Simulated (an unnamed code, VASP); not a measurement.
## Two plane-wave programs on MnS

The input INCAR:

```
SYSTEM = MnS
PREC = Accurate
ENCUT = 600
EDIFF = 1E-7
ISMEAR = -1
SIGMA = 0.05
LREAL = .FALSE.
LASPH = .TRUE.
NELM = 150
ALGO = Fast
ISIF = 3
LWAVE = .FALSE.
LCHARG = .FALSE.
ISPIN = 2
MAGMOM = 4 0
LORBIT = 11
LMAXMIX = 4
GGA = PE
IVDW = 13
IBRION = 2
NSW = 60
EDIFFG = -0.01
```

File KPOINTS:

```
regular mesh
0
G
  9 9 9
  0 0 0
```

File POSCAR:

```
MnS
1.0
    0.0000000000      2.6045000000      2.6045000000
    2.6045000000      0.0000000000      2.6045000000
    2.6045000000      2.6045000000      0.0000000000
Mn S
1 1
Direct
    0.0000000000      0.0000000000      0.0000000000
    0.5000000000      0.5000000000      0.5000000000
```

The input input.yaml:

```yaml
crystal:
  lattice:
    - [0.0, 2.6045, 2.6045]
    - [2.6045, 0.0, 2.6045]
    - [2.6045, 2.6045, 0.0]
  atoms:
    - { symbol: Mn, position: [0.0, 0.0, 0.0], spin: 4.0 }
    - { symbol: S, position: [0.5, 0.5, 0.5] }
hamiltonian:
  xc: pbe
  pseudopotentials: { kind: paw }
  dispersion: d4
magnetization:
  spin_polarized: true
kpoints:
  mp_grid: { grid: [9, 9, 9] }
scf:
  occupations: { method: fermi_dirac, width: 0.05 }
output:
  forces: true
  stress: true
  write_density: true
  write_potential: true
  elf: true
  volumetric_format: npy
relax:
  f_tol: 0.01
  max_steps: 40
  cell: { stress_tol: 0.05 }
```

Alike in both runs: task relaxation of cell and atoms; functional PBE; dispersion D4; k mesh 9 × 9 × 9; occupations fermi-dirac, width 0.05 eV; collinear spin.

|  | VASP | unnamed code |
| --- | --- | --- |
| version | VASP 6.6.1 | unnamed code |
| potentials or method | VASP PAW PBE potentials, release 64 (Mn_pv, S) | unnamed-code PAW |
| plane-wave cutoff (eV) | 600 | 420 |
| valence electrons in the cell | 19 | 21 |

The unnamed code gave:

```
gap on the k mesh at the Fermi level, each at its own relaxed structure (eV)  : none
net moment per atom (μB)                                                      : 2.06
size of the moment on the site where the two differ most (μB)                 : 3.70
relaxed volume (Å³/atom)                                                      : 15.19
relaxed length of the cell vector where the two differ most in proportion (Å) : 3.503
```

Problem. What did VASP give for the same quantities?

Solution. gap on the k mesh at the Fermi level, each at its own relaxed structure (eV): none; net moment per atom (μB): 2.06; size of the moment on the site where the two differ most (μB): 3.82; relaxed volume (Å³/atom): 15.21; relaxed length of the cell vector where the two differ most in proportion (Å): 3.504.

Site moments also hang on the region over which each program counts them. A gap of «none» marks a metal or a gap that the smearing closes. VASP's potentials hold 19 valence electrons a cell and the unnamed code's 21, so a difference there can come from the potentials and not from the codes.

Noted on the unnamed code's run: the plane-wave basis is chosen anew once the cell has moved, so the energies of steps on either side of that aren't comparable.

Run times:

|  | VASP | unnamed code |
| --- | --- | --- |
| wall time | not given | 9.2 s |
| run on | 1 core | 2 threads |
| processor | virtual AMD Turin | Arm Neoverse V2 |
| launch command | `mpirun -np 1 vasp_std > vasp.out` | `dft run input.yaml --threads 2 --pin off --max-ram 5632MiB --backend cpu --events-out ev --progress --plain --runs-dir out` |

Each run was timed once on a host shared with other jobs, which can slow it. The unnamed code's time covers its whole relaxation, of 6 steps. The unnamed code was a development build. These times show the scale of the cost.
